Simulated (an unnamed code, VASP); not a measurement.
## One calculation of F, two programs

The input INCAR:

```
ALGO     = Normal         # electronic algorithm
EDIFF    = 1E-7           # SCF threshold, eV
ENCUT    = 520            # plane-wave cutoff, eV
GGA      = PE             # functional
ISIF     = 2              # what is computed and relaxed
ISMEAR   = 0              # smearing method
IVDW     = 12             # dispersion correction
LASPH    = True           # aspherical terms in the spheres
LCHARG   = False          # write CHGCAR
LREAL    = False          # projectors in reciprocal space
LWAVE    = False          # write WAVECAR
NBANDS   = 22             # bands
NELM     = 60             # most SCF steps
PREC     = Accurate       # precision mode
SIGMA    = 0.05           # smearing width, eV
```

The input KPOINTS:

```
k-points
0
Gamma
  8 8 4
```

File POSCAR:

```
F
1.0
    2.9439803403     -1.8711787315      0.3106868837
    2.9439803403      1.8711787315      0.3106868837
   -0.8733179571      0.0000000000      7.0481604674
F
4
Direct
    0.9138648456      0.5855481450      0.1189334613
    0.4144518550      0.0861351544      0.3810665387
    0.0861351544      0.4144518550      0.8810665387
    0.5855481450      0.9138648456      0.6189334613
```

Input for the unnamed code:

```yaml
crystal:
  lattice:
    - [2.9439803403, -1.8711787315, 0.3106868837]
    - [2.9439803403, 1.8711787315, 0.3106868837]
    - [-0.8733179571, 0.0, 7.0481604674]
  atoms:
    - { symbol: F, position: [0.9138648456, 0.585548145, 0.1189334613] }
    - { symbol: F, position: [0.414451855, 0.0861351544, 0.3810665387] }
    - { symbol: F, position: [0.0861351544, 0.414451855, 0.8810665387] }
    - { symbol: F, position: [0.585548145, 0.9138648456, 0.6189334613] }
basis:
  ecutwfc: 520.0
kpoints:
  mp_grid: { grid: [8, 8, 4] }
hamiltonian:
  xc: pbe
  dispersion: d3bj
scf:
  occupations: { method: gaussian, width: 0.05 }
output:
  forces: true
  stress: true
  eigenvalues: true
```

Alike in both runs: task single point; functional PBE; dispersion D3(BJ); k mesh 8 × 8 × 4; occupations gaussian, width 0.05 eV; no spin polarisation.

|  | VASP | unnamed code |
| --- | --- | --- |
| version | VASP 6.6.1 | unnamed code |
| potentials or method | VASP PAW PBE potentials, release 64 (F) | scalar-relativistic, plane waves, PAW |
| plane-wave cutoff (eV) | 520 | 520 |
| valence electrons in the cell | 28 | 28 |

|  | VASP | unnamed code | unnamed code less VASP |
| --- | --- | --- | --- |
| gap on the k mesh at the Fermi level (eV) | 0.31 | 0.33 | +0.023 |
| least direct gap on the mesh (eV) | 0.31 | 0.33 | +0.023 |
| pressure (GPa) | -10.7 | -10.4 | +0.26 |
| traceless stress, the component that is largest in VASP (GPa) | -14.03 | -14.35 | -0.312 |
| rms of the force components (eV/Å) | 1.842 | 1.886 | +0.0445 |

Atom by atom the forces differ by 0.045 eV/Å (rms over components).

Time and hardware:

- unnamed code: 4.7 s of wall time on 1 thread of an Arm Neoverse V2, started by `dft run input.yaml --threads 1 --pin off --max-ram 2048MiB --backend cpu --events-out ev --progress --plain --runs-dir out`.

Each run was timed once on a shared host, so it is rough. A time includes anything else that the run computed. The unnamed code was a development build. These times show the scale of the cost.
